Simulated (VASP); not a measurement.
# Te (P3_121) in VASP: single point with PBE

Aim: the single point of Te with PBE.

Everything below comes from runs of VASP 6.6.1. Logs are shortened: lines on timing, memory, paths and dates and some standing lists are left out, and cuts for length are marked.

## (1) The cell of the first run

It takes space group P3_121 (No. 152, trigonal). Conventional cell: a = 4.320 Å, b = 4.320 Å, c = 5.944 Å, α = 90.00°, β = 90.00°, γ = 120.00°. Within 3.8 Å of Te (site symmetry 2) lie 6 Te at 2.91 to 3.34 Å.

## (2) Single point, PBE

INCAR

```
ALGO = Normal
EDIFF = 1E-6
ENCUT = 500
GGA = PE
GGA_COMPAT = False
ISIF = 2
ISMEAR = -1
LASPH = True
LCHARG = False
LREAL = False
LWAVE = False
NBANDS = 16
NELM = 120
PREC = Accurate
SIGMA = 0.05
```

KPOINTS

```
k-points
0
Gamma
  6 6 4
```

POSCAR

```
Te
1.0
    4.3195080000      0.0000000000      0.0000000000
   -2.1597540000      3.7408040000      0.0000000000
    0.0000000000      0.0000000000      5.9442510000
Te
3
Direct
    0.2848580000      0.0000000000      0.3333330000
    0.0000000000      0.2848580000      0.6666670000
    0.7151420000      0.7151420000      0.0000000000
```

Potentials or basis: VASP PAW PBE potentials, release 64 (Te).

Run with:

```console
> cat potpaw_PBE.64/Te/POTCAR > POTCAR
> mpirun -np 1 vasp_std > vasp.out
```

OUTCAR:

```text
EDIFF = 1E-6
   ENCUT = 500
   GGA = PE
   ISIF = 2
   ISMEAR = -1
   LASPH = True
   LREAL = False
   NELM = 120
   PREC = Accurate

 ion  position               nearest neighbor table
   1  0.285  0.000  0.333-   3 2.91   2 2.91   3 3.34   3 3.34   2 3.34   2 3.34
   2  0.000  0.285  0.667-   3 2.91   1 2.91   3 3.34   3 3.34   1 3.34   1 3.34
   3  0.715  0.715  0.000-   1 2.91   2 2.91   1 3.34   2 3.34   2 3.34   1 3.34

  LATTYP: Found a hexagonal cell.
 ALAT       =     4.3195080000
 C/A-ratio  =     1.3761407549

  Lattice vectors:

 A1 = (   4.3195080000,   0.0000000000,   0.0000000000)
 A2 = (  -2.1597540000,   3.7408040000,   0.0000000000)
 A3 = (   0.0000000000,   0.0000000000,   5.9442510000)

Analysis of symmetry for initial positions (statically):
=====================================================================
 Subroutine PRICEL returns:
 Original cell was already a primitive cell.

 Routine SETGRP: Setting up the symmetry group for a
 hexagonal supercell.

 Subroutine GETGRP returns: Found  6 space group operations
 (whereof  2 operations were pure point group operations)
 out of a pool of 24 trial point group operations.

The static configuration has the point symmetry C_2 .
 The point group associated with its full space group is D_3 .

Analysis of symmetry for dynamics (positions and initial velocities):
=====================================================================
 Subroutine PRICEL returns:
 Original cell was already a primitive cell.

 Routine SETGRP: Setting up the symmetry group for a
 hexagonal supercell.

 Subroutine GETGRP returns: Found  6 space group operations
 (whereof  2 operations were pure point group operations)
 out of a pool of 24 trial point group operations.

The dynamic configuration has the point symmetry C_2 .
 The point group associated with its full space group is D_3 .

 Subroutine INISYM returns: Found  6 space group operations
 (whereof  2 operations are pure point group operations),
 and found     1 'primitive' translations

----------------------------------------------------------------------------------------

                                     Primitive cell

  volume of cell :      96.0498

[... 85 lines left out ...]
   LSORBIT =      F    spin-orbit coupling
   LASPH  =      T    aspherical Exc in radial PAW
   ENCUT  =  500.0 eV  36.75 Ry    6.06 a.u.   7.88  7.88 10.84*2*pi/ulx,y,z
   NELM   =    120;   NELMIN=  2; NELMDL= -5     # of ELM steps
   EDIFF  = 0.1E-05   stopping-criterion for ELM
   LREAL  =      F    real-space projection
   EDIFFG = 0.1E-04   stopping-criterion for IOM
   NSW    =      0    number of steps for IOM
   IBRION =     -1    ionic relax: 0-MD 1-quasi-New 2-CG
   NFREE  =      0    steps in history (QN), initial steepest desc. (CG)
   ISIF   =      2    stress and relaxation
   ISYM   =      2    0-nonsym 1-usesym 2-fastsym
   POTIM  = 0.5000    time-step for ionic-motion
   TEBEG  =    0.0;   TEEND  =   0.0 temperature during run
   PSTRESS=    0.0 pullay stress
   NELECT =      18.0000    total number of electrons
   NUPDOWN=      -1.0000    fix difference up-down
   EMIN   =  10.00;   EMAX   =-10.00  energy-range for DOS
   EFERMI =   0.00;   METHOD = LEGACY
   ISMEAR =    -1;   SIGMA  =   0.05  broadening in eV -4-tet -1-fermi 0-gaus
   EFERMI_NEDOS =   21; number of points for ismear=-14 and -15
   IALGO  =     38    algorithm
   IMIX   =      4    mixing-type and parameters
     AMIX     =   0.40;   BMIX     =  1.00
     AMIX_MAG =   1.60;   BMIX_MAG =  1.00
  volume/ion in A,a.u.               =      32.02       216.06
  Fermi-wavevector in a.u.,A,eV,Ry     =   0.936843  1.770377 11.941494  0.877675
  Thomas-Fermi vector in A             =   2.063894
   LORBIT       =      0    0 simple, 1 ext, 2 COOP (PROOUT), +10 PAW based schemes
   GGA     = PE    functional components
   LHFCALC =     F    Hartree Fock is set to
   AEXX    =    0.0000 exact exchange contribution
   IVDW    =     0    specifies the selected vdW correction
   LEPSILON=     F    determine dielectric tensor
   LRPA    =     F    only Hartree local field effects (RPA)
 non-spin polarized calculation
  energy-cutoff  :      500.00
  volume of cell :       96.05
 maximum number of plane-waves:      2454
   NGX = 15   NGY = 15   NGZ = 21

 number of electron      17.9999998 magnetization

 Free energy of the ion-electron system (eV)
  ---------------------------------------------------
  ext. energy  EPLUGINS =         0.00000000
  ---------------------------------------------------
  free energy    TOTEN  =        -9.36162050 eV

  energy without entropy =       -9.35880771  energy(sigma->0) =       -9.36021411

 E-fermi :   6.7796     XC(G=0):  -9.3559

 val. band max:        6.7701389986   @ k =   0.3333   0.3333   0.5000
 cond. band min:       6.9605103238   @ k =   0.0000   0.0000   0.5000
 fundamental gap:      0.1903713251
 Fermi energy:         6.7796300832

 k-point     1 :       0.0000    0.0000    0.0000
  band No.  band energies     occupation
      1      -7.1919      2.00000
      2      -3.7939      2.00000
      3      -3.7939      2.00000
      4       3.7556      2.00000
      5       4.1183      2.00000
      6       4.1183      2.00000
[... 433 lines left out ...]
      3      -3.8114      2.00000
      4       1.2631      2.00000
      5       1.3002      2.00000
      6       1.3002      2.00000
[... 8 lines left out ...]
     15      13.0705      0.00000
     16      13.9095      0.00000

------------------------ aborting loop because EDIFF is reached ----------------------------------------

  FORCE on cell =-STRESS in cart. coord.  units (eV):
  Direction    XX          YY          ZZ          XY          YZ          ZX
  --------------------------------------------------------------------------------------
  -------------------------------------------------------------------------------------
  Total        1.5292451      1.5292454      1.7242336      0.0000000      0.0000000     -0.0000000
  in kB       25.5088755     25.5088801     28.7614193      0.0000000      0.0000000     -0.0000000
  external PRESSURE =      26.5930583 kB  Pullay stress =       0.0000000 kB

 VOLUME and BASIS-vectors are now :
 -----------------------------------------------------------------------------
  energy-cutoff  :      500.00
  volume of cell :       96.05
      direct lattice vectors                 reciprocal lattice vectors
     4.319508000  0.000000000  0.000000000     0.231507848  0.133661106  0.000000000
    -2.159754000  3.740804000  0.000000000     0.000000000  0.267322212  0.000000000
     0.000000000  0.000000000  5.944251000     0.000000000  0.000000000  0.168229774

 POSITION                                       TOTAL-FORCE (eV/Angst)
 -----------------------------------------------------------------------------------
      1.23045      0.00000      1.98142        -0.008831      0.000000      0.000000
     -0.61522      1.06560      3.96284         0.004415     -0.007648     -0.000000
      1.54453      2.67521      0.00000         0.004415      0.007648     -0.000000
 -----------------------------------------------------------------------------------
    total drift:                                0.000248     -0.000366      0.000015

  FREE ENERGIE OF THE ION-ELECTRON SYSTEM (eV)
  ---------------------------------------------------
  free  energy   TOTEN  =        -9.3616204997 eV

  energy  without entropy=       -9.3588077110  energy(sigma->0) =       -9.36021411
```

OSZICAR:

```text
N       E                     dE             d eps       ncg     rms          rms(c)
DAV:   1     0.709252521680E+02    0.70925E+02   -0.64170E+03   768   0.875E+02
DAV:   2    -0.493156404508E+01   -0.75857E+02   -0.72131E+02  1000   0.134E+02
DAV:   3    -0.929397115418E+01   -0.43624E+01   -0.43459E+01   944   0.359E+01
DAV:   4    -0.936644086069E+01   -0.72470E-01   -0.72461E-01  1152   0.540E+00
DAV:   5    -0.936755317749E+01   -0.11123E-02   -0.11123E-02  1048   0.568E-01    0.132E+01
DAV:   6    -0.936100725808E+01    0.65459E-02   -0.11305E-02  1016   0.651E-01    0.824E+00
DAV:   7    -0.936186512476E+01   -0.85787E-03   -0.23600E-02   944   0.953E-01    0.234E-01
DAV:   8    -0.936157267980E+01    0.29244E-03   -0.38576E-03   888   0.342E-01    0.126E-01
DAV:   9    -0.936159478889E+01   -0.22109E-04   -0.11084E-04  1136   0.676E-02    0.923E-02
DAV:  10    -0.936162220434E+01   -0.27415E-04   -0.34590E-05   936   0.360E-02    0.217E-02
DAV:  11    -0.936162030279E+01    0.19015E-05   -0.65461E-06  1016   0.154E-02    0.767E-03
DAV:  12    -0.936162049973E+01   -0.19694E-06   -0.62436E-07   616   0.471E-03
   1 F= -.93616205E+01 E0= -.93602141E+01  d E =-.281279E-02
```

Wall time 25 s (1 thread of Intel Xeon 8481C, shared host); peak memory 0.21 GiB.

Results:

```yaml
Free_energy: -9.3616 eV
Pressure: 2.7 GPa
Largest_force: 0.009 eV/Å
Band_gap_on_the_k_mesh: 0.04 eV
```

Forces on the atoms (eV/Å):
```
Te  -0.009  0.000  0.000
Te   0.004 -0.008  0.000
Te   0.004  0.008  0.000
```

Levels at points of the mesh, in eV from the valence-band top:
| k point | band 6 | band 7 | band 8 | band 9 | band 10 | band 11 | band 12 | band 13 |
| --- | --- | --- | --- | --- | --- | --- | --- | --- |
| (0.00, 0.00, 0.00) | -2.62 | -1.80 | -1.80 | -1.18 | 0.99 | 0.99 | 1.66 | 4.86 |
| (0.50, 0.00, 0.00) | -4.02 | -3.92 | -0.85 | -0.74 | 0.56 | 0.58 | 2.46 | 3.79 |
| (0.00, 0.00, 0.50) | -2.70 | -1.30 | -0.88 | -0.88 | 0.23 | 0.31 | 0.31 | 3.68 |
| (0.50, 0.00, 0.50) | -3.68 | -2.79 | -2.53 | -0.31 | 0.38 | 2.02 | 2.65 | 4.27 |

Caveat: spin-orbit coupling is left out, which moves the levels of the heavy elements. A k mesh can miss the band edges.

The gap in the log of VASP goes by the Fermi energy; the results here count the filled bands.